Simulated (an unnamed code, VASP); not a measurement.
# Two plane-wave programs on SiGe

```
Si Ge
1.0
     4.01761    0.00000    0.00000
    -2.00881    3.47936    0.00000
     0.00000    0.00000    6.63669
Si Ge
2 2
Direct
  0.66667 0.33333 0.87477
  0.33333 0.66667 0.37477
  0.66667 0.33333 0.50023
  0.33333 0.66667 0.00023
```

Change from the starting cell: equal strain along all axes, cell held, atoms relaxed: +3.0 %.

Alike in both runs: functional PBEsol; k mesh 12 × 12 × 6; occupations gaussian, width 0.02 eV; no spin polarisation.

The unnamed code relaxed the structure, and its values are those at the end. VASP's run is a single point on that final structure, the one shown.

|  | VASP | unnamed code |
| --- | --- | --- |
| version | VASP 6.6.1 | unnamed code |
| potentials or method | VASP PAW PBE potentials, release 64 (Si, Ge_d), cutoff 520 eV | scalar-relativistic, plane waves, PAW |
| valence electrons in the cell | 36 | 36 |

```tsv
	VASP	unnamed code	unnamed code less VASP
gap on the k mesh at the Fermi level (eV)	0.17	0.17	-0.004
least direct gap on the mesh (eV)	0.17	0.17	-0.004
pressure (GPa)	-5.9	-5.9	+0.01
```

VASP's potentials were made for PBE, not for PBEsol. The functional is the same, so the differences come from potentials, cutoffs and numerics. The unnamed code's warnings: stress scf threshold loose.

How long it took:

|  | unnamed code | VASP |
| --- | --- | --- |
| wall time | 24 s | not given |
| run on | 1 thread | 1 core |
| processor | Arm Neoverse V2 | Intel Xeon 6975P-C (Granite Rapids) |
| launch command | `dft run input.yaml --threads 1 --pin off --max-ram 2560MiB --backend cpu --events-out ev --progress --plain --runs-dir out` | `mpirun -np 1 vasp_std > vasp.out` |

Each time is that of a single run on a host shared with other jobs, which can slow it. The unnamed code's time covers its whole relaxation, of 2 steps. The unnamed code was a development build.
